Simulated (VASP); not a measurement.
# SiC in VASP: single point with r2SCAN+rVV10

Aim: the single point of SiC with r2SCAN+rVV10.

Program: VASP 6.6.1. These are calculated values, not measurements. Logs are shortened: lines on timing, memory, paths and dates and some standing lists are left out, and cuts for length are marked.

**1. The cell of the first run**

The cell holds a slab with vacuum, 2 atoms: a = 3.128 Å, b = 3.128 Å, c = 18.200 Å, α = 90.00°, β = 90.00°, γ = 120.00°.

**2. Single point, r2SCAN+rVV10**

The input, POSCAR:

```
SiC
1.0
    3.1280406709      0.0000000000      0.0000000000
   -1.5640203354      2.7089626850      0.0000000000
    0.0000000000      0.0000000000     18.2000000000
Si C
1 1
Direct
    0.0000000000      0.0000000000      0.6075906246
    0.6666666667      0.3333333333      0.6078863502
```

The input, INCAR.step1:

```
SYSTEM = SiC
PREC = Accurate ; ENCUT = 580
ISMEAR = 0 ; SIGMA = 0.04
LREAL = .FALSE. ; LASPH = .TRUE.
NELM = 120 ; LDIPOL = .TRUE.
IDIPOL = 3 ; DIPOL = 0.5 0.5 0.608
NBANDS = 11 ; GGA = PE
ALGO = Normal ; EDIFF = 1E-5
LWAVE = .TRUE. ; LCHARG = .FALSE.
GGA_COMPAT = .FALSE. ; NELMDL = -8
```

The input, INCAR.step2:

```
SYSTEM = SiC
PREC = Accurate ; ENCUT = 580
EDIFF = 1E-6 ; ISMEAR = 0
SIGMA = 0.04 ; LREAL = .FALSE.
LASPH = .TRUE. ; NELM = 120
ALGO = Normal ; ISIF = 2
LWAVE = .FALSE. ; LCHARG = .FALSE.
LDIPOL = .TRUE. ; IDIPOL = 3
DIPOL = 0.5 0.5 0.608 ; METAGGA = R2SCAN
LMIXTAU = .TRUE. ; LUSE_VDW = .TRUE.
IVDW_NL = 2 ; BPARAM = 11.95
CPARAM = 0.0093 ; NBANDS = 11
ISTART = 1 ; GGA_COMPAT = .FALSE.
```

The input, KPOINTS:

```
Automatic mesh
0
G
  12 12 1
  0 0 0
```

Potentials or basis: VASP PAW PBE potentials, release 64 (Si, C).

The run is started by

```
cat potpaw_PBE.64/Si/POTCAR potpaw_PBE.64/C/POTCAR > POTCAR
cp INCAR.step1 INCAR
mpirun -np 1 vasp_std > vasp.out
cp INCAR.step2 INCAR
mpirun -np 1 vasp_std > vasp.out
```

OUTCAR:

```text
SYSTEM = SiC
   PREC = Accurate
   ENCUT = 580
   EDIFF = 1E-6
   ISMEAR = 0
   LREAL = .FALSE.
   LASPH = .TRUE.
   NELM = 120
   ISIF = 2
   METAGGA = R2SCAN
   IVDW_NL = 2
   BPARAM = 11.95
   ISTART = 1

 ion  position               nearest neighbor table
   1  0.000  0.000  0.608-   2 1.81   2 1.81   2 1.81
   2  0.667  0.333  0.608-   1 1.81   1 1.81   1 1.81

  LATTYP: Found a hexagonal cell.
 ALAT       =     3.1280406709
 C/A-ratio  =     5.8183386710

  Lattice vectors:

 A1 = (   3.1280406709,   0.0000000000,   0.0000000000)
 A2 = (  -1.5640203354,   2.7089626850,   0.0000000000)
 A3 = (   0.0000000000,   0.0000000000,  18.2000000000)

Analysis of symmetry for initial positions (statically):
=====================================================================
 Subroutine PRICEL returns:
 Original cell was already a primitive cell.

 Routine SETGRP: Setting up the symmetry group for a
 hexagonal supercell.

 Subroutine GETGRP returns: Found  6 space group operations
 (whereof  6 operations were pure point group operations)
 out of a pool of 24 trial point group operations.

The static configuration has the point symmetry C_3v.

Analysis of symmetry for dynamics (positions and initial velocities):
=====================================================================
 Subroutine PRICEL returns:
 Original cell was already a primitive cell.

 Routine SETGRP: Setting up the symmetry group for a
 hexagonal supercell.

 Subroutine GETGRP returns: Found  6 space group operations
 (whereof  6 operations were pure point group operations)
 out of a pool of 24 trial point group operations.

The dynamic configuration has the point symmetry C_3v.

 Subroutine INISYM returns: Found  6 space group operations
 (whereof  6 operations are pure point group operations),
 and found     1 'primitive' translations

----------------------------------------------------------------------------------------

                                     Primitive cell

  volume of cell :     154.2222

  direct lattice vectors                    reciprocal lattice vectors
     3.128040671  0.000000000  0.000000000     0.319688938  0.184572494  0.000000000
    -1.564020335  2.708962685  0.000000000     0.000000000  0.369144989  0.000000000
     0.000000000  0.000000000 18.200000000     0.000000000  0.000000000  0.054945055

  length of vectors
     3.128040671  3.128040671 18.200000000     0.369144989  0.369144989  0.054945055

  position of ions in fractional coordinates (direct lattice)
     0.000000000  0.000000000  0.607590625
     0.666666667  0.333333333  0.607886350

  ion indices of the primitive-cell ions
   primitive index   ion index
                 1           1
                 2           2

----------------------------------------------------------------------------------------

 KPOINTS: Automatic mesh

Automatic generation of k-mesh.
 Grid dimensions read from file:
 generate k-points for:   12   12    1

 Generating k-lattice:

  Cartesian coordinates                     Fractional coordinates (reciprocal lattice)
     0.026640745  0.015381041  0.000000000     0.083333333 -0.000000000  0.000000000
     0.000000000  0.030762082  0.000000000     0.000000000  0.083333333  0.000000000
     0.000000000  0.000000000  0.054945055     0.000000000  0.000000000  1.000000000

  Length of vectors
     0.030762082  0.030762082  0.054945055

  Shift w.r.t. Gamma in fractional coordinates (k-lattice)
     0.000000000  0.000000000  0.000000000

 Subroutine IBZKPT returns following result:
 ===========================================

 Found     19 irreducible k-points:

 Following reciprocal coordinates:
            Coordinates               Weight
  0.000000  0.000000  0.000000      1.000000
  0.083333  0.000000  0.000000      6.000000
  0.166667  0.000000  0.000000      6.000000
  0.250000 -0.000000  0.000000      6.000000
  0.333333  0.000000  0.000000      6.000000
  0.416667  0.000000  0.000000      6.000000
[... 11 lines left out ...]
  0.333333  0.250000  0.000000     12.000000
  0.333333  0.333333  0.000000      2.000000
   k-points           NKPTS =     19   k-points in BZ     NKDIM =     19   number of bands    NBANDS=     11
   number of dos      NEDOS =    301   number of ions     NIONS =      2
   total plane-waves  NPLWV = 112896
   dimension x,y,z NGX =    28 NGY =   28 NGZ =  144
   dimension x,y,z NGXF=    56 NGYF=   56 NGZF=  288
   ions per type =               1   1
   NGX,Y,Z   is equivalent  to a cutoff of  14.88, 14.88, 13.15 a.u.
   NGXF,Y,Z  is equivalent  to a cutoff of  29.76, 29.76, 26.31 a.u.
 SYSTEM =  SiC
   PREC   = accura    normal or accurate (medium, high low for compatibility)
   ISTART =      1    job   : 0-new  1-cont  2-samecut
   ICHARG =      0    charge: 1-file 2-atom 10-const
   ISPIN  =      1    spin polarized calculation?
   LNONCOLLINEAR =      F non collinear calculations
   LSORBIT =      F    spin-orbit coupling
   LASPH  =      T    aspherical Exc in radial PAW
   ENCUT  =  580.0 eV  42.63 Ry    6.53 a.u.   6.14  6.14 35.74*2*pi/ulx,y,z
   NELM   =    120;   NELMIN=  2; NELMDL=  0     # of ELM steps
   EDIFF  = 0.1E-05   stopping-criterion for ELM
   LREAL  =      F    real-space projection
   EDIFFG = 0.1E-04   stopping-criterion for IOM
   NSW    =      0    number of steps for IOM
   IBRION =     -1    ionic relax: 0-MD 1-quasi-New 2-CG
   NFREE  =      0    steps in history (QN), initial steepest desc. (CG)
   ISIF   =      2    stress and relaxation
   ISYM   =      2    0-nonsym 1-usesym 2-fastsym
   POTIM  = 0.5000    time-step for ionic-motion
   TEBEG  =    0.0;   TEEND  =   0.0 temperature during run
   PSTRESS=    0.0 pullay stress
   NELECT =       8.0000    total number of electrons
   NUPDOWN=      -1.0000    fix difference up-down
   EMIN   =  10.00;   EMAX   =-10.00  energy-range for DOS
   EFERMI =   0.00;   METHOD = LEGACY
   ISMEAR =     0;   SIGMA  =   0.04  broadening in eV -4-tet -1-fermi 0-gaus
   EFERMI_NEDOS =   21; number of points for ismear=-14 and -15
   IALGO  =     38    algorithm
   IMIX   =      4    mixing-type and parameters
     AMIX     =   0.40;   BMIX     =  1.00
     AMIX_MAG =   1.60;   BMIX_MAG =  1.00
  volume/ion in A,a.u.               =      77.11       520.37
  Fermi-wavevector in a.u.,A,eV,Ry     =   0.610552  1.153776  5.071892  0.372774
  Thomas-Fermi vector in A             =   1.666154
   LORBIT       =      0    0 simple, 1 ext, 2 COOP (PROOUT), +10 PAW based schemes
   METAGGA = R2SCAN    functional components
   LHFCALC =     F    Hartree Fock is set to
   AEXX    =    0.0000 exact exchange contribution
   IVDW_NL    =     2    kernel type
   BPARAM     =11.9500
   IVDW    =     0    specifies the selected vdW correction
   LEPSILON=     F    determine dielectric tensor
   LRPA    =     F    only Hartree local field effects (RPA)
 non-spin polarized calculation
 Gauss-broadening in eV      SIGMA  =   0.04
  energy-cutoff  :      580.00
  volume of cell :      154.22
 maximum number of plane-waves:      4932
 NGX is ok and might be reduce to    28
   NGX = 13   NGY = 13   NGZ = 71

 number of electron       8.0000000 magnetization

 dipolmoment           0.000000      0.000000      0.001256 electrons x Angstroem

 Free energy of the ion-electron system (eV)
  ---------------------------------------------------
  ext. energy  EPLUGINS =         0.00000000
  ---------------------------------------------------
  free energy    TOTEN  =       -17.89121691 eV

  energy without entropy =      -17.89121691  energy(sigma->0) =      -17.89121691

 E-fermi :  -3.1622     XC(G=0):  -2.3991

 val. band max:       -3.4068419176   @ k =   0.3333   0.3333   0.0000
 cond. band min:      -0.6807363954   @ k =   0.3333   0.3333   0.0000
 fundamental gap:      2.7261055222
 Fermi energy:        -3.1622218780

 k-point     1 :       0.0000    0.0000    0.0000
  band No.  band energies     occupation
      1     -17.7245      2.00000
      2      -7.2786      2.00000
      3      -4.8446      2.00000
      4      -4.8446      2.00000
      5      -0.0610      0.00000
      6       1.8044      0.00000
      7       1.8173      0.00000
      8       2.8553      0.00000
      9       3.2787      0.00000
     10       4.4369      0.00000
     11       4.4369      0.00000

 k-point     2 :       0.0833    0.0000    0.0000
  band No.  band energies     occupation
      1     -17.6085      2.00000
      2      -7.1548      2.00000
      3      -5.3675      2.00000
      4      -4.9836      2.00000
      5       0.1450      0.00000
      6       1.9354      0.00000
      7       1.9609      0.00000
      8       3.0301      0.00000
      9       3.3911      0.00000
     10       4.1652      0.00000
     11       4.8109      0.00000

 k-point     3 :       0.1667    0.0000    0.0000
  band No.  band energies     occupation
      1     -17.2650      2.00000
      2      -6.7878      2.00000
      3      -6.6146      2.00000
      4      -5.3285      2.00000
      5       0.6013      0.00000
      6       2.2879      0.00000
      7       2.3736      0.00000
      8       3.0632      0.00000
      9       3.6375      0.00000
     10       4.0714      0.00000
     11       4.9383      0.00000
[... 197 lines left out ...]
 k-point    18 :       0.3333    0.2500    0.0000
  band No.  band energies     occupation
      1     -14.4565      2.00000
      2     -10.9192      2.00000
      3      -8.7144      2.00000
      4      -3.6798      2.00000
      5      -0.4929      0.00000
      6       3.7065      0.00000
      7       4.3298      0.00000
      8       5.4066      0.00000
      9       6.9527      0.00000
     10       7.2622      0.00000
     11       7.4136      0.00000

 k-point    19 :       0.3333    0.3333    0.0000
  band No.  band energies     occupation
      1     -14.2433      2.00000
      2     -10.9104      2.00000
      3      -9.1880      2.00000
      4      -3.4068      2.00000
      5      -0.6807      0.00000
      6       3.9172      0.00000
      7       4.2198      0.00000
      8       5.8907      0.00000
      9       7.5822      0.00000
     10       8.4194      0.00000
     11       8.5030      0.00000

------------------------ aborting loop because EDIFF is reached ----------------------------------------

 vacuum level on the upper side and lower side of the slab       (xc-potential included)        -0.600        -0.033

  FORCE on cell =-STRESS in cart. coord.  units (eV):
  Direction    XX          YY          ZZ          XY          YZ          ZX
  --------------------------------------------------------------------------------------
  -------------------------------------------------------------------------------------
  Total       -2.0507472     -2.0507472     -0.0287493     -0.0000000     -0.0000000      0.0000000
  in kB      -21.3047243    -21.3047243     -0.2986693     -0.0000000     -0.0000000      0.0000000
  external PRESSURE =     -14.3027059 kB  Pullay stress =       0.0000000 kB

 VOLUME and BASIS-vectors are now :
 -----------------------------------------------------------------------------
  energy-cutoff  :      580.00
  volume of cell :      154.22
      direct lattice vectors                 reciprocal lattice vectors
     3.128040671  0.000000000  0.000000000     0.319688938  0.184572494  0.000000000
    -1.564020335  2.708962685  0.000000000     0.000000000  0.369144989  0.000000000
     0.000000000  0.000000000 18.200000000     0.000000000  0.000000000  0.054945055

 POSITION                                       TOTAL-FORCE (eV/Angst)
 -----------------------------------------------------------------------------------
      0.00000      0.00000     11.05815         0.000000      0.000000      0.034552
      1.56402      0.90299     11.06353         0.000000      0.000000     -0.034552
 -----------------------------------------------------------------------------------
    total drift:                               -0.000000      0.000000      0.000007

  FREE ENERGIE OF THE ION-ELECTRON SYSTEM (eV)
  ---------------------------------------------------
  free  energy   TOTEN  =       -17.8912169118 eV

  energy  without entropy=      -17.8912169118  energy(sigma->0) =      -17.89121691

 vacuum level on the upper side and lower side of the slab         1.616         2.090
```

Wall time 3.5 min (1 thread of AMD EPYC 7R13 (Zen 3), shared host); peak memory 0.72 GiB.

Results:

```yaml
Free_energy: -17.8912 eV
Largest_force: 0.035 eV/Å
Band_gap_on_the_k_mesh: 2.73 eV
```

Forces in eV/Å, atoms in the order of the input:
```
Si   0.000  0.000  0.035
C    0.000  0.000 -0.035
```

Levels at points of the mesh, in eV from the valence-band top:
```csv
k point,band 2,band 3,band 4,band 5,band 6,band 7
"(0.00, 0.00, 0.00)",-3.87,-1.44,-1.44,3.35,5.21,5.22
"(0.50, 0.00, 0.00)",-8.10,-3.01,-0.72,2.74,4.11,8.47
```

Caveat: the PAW data sets were made with another functional, which shifts forces and pressure a little.
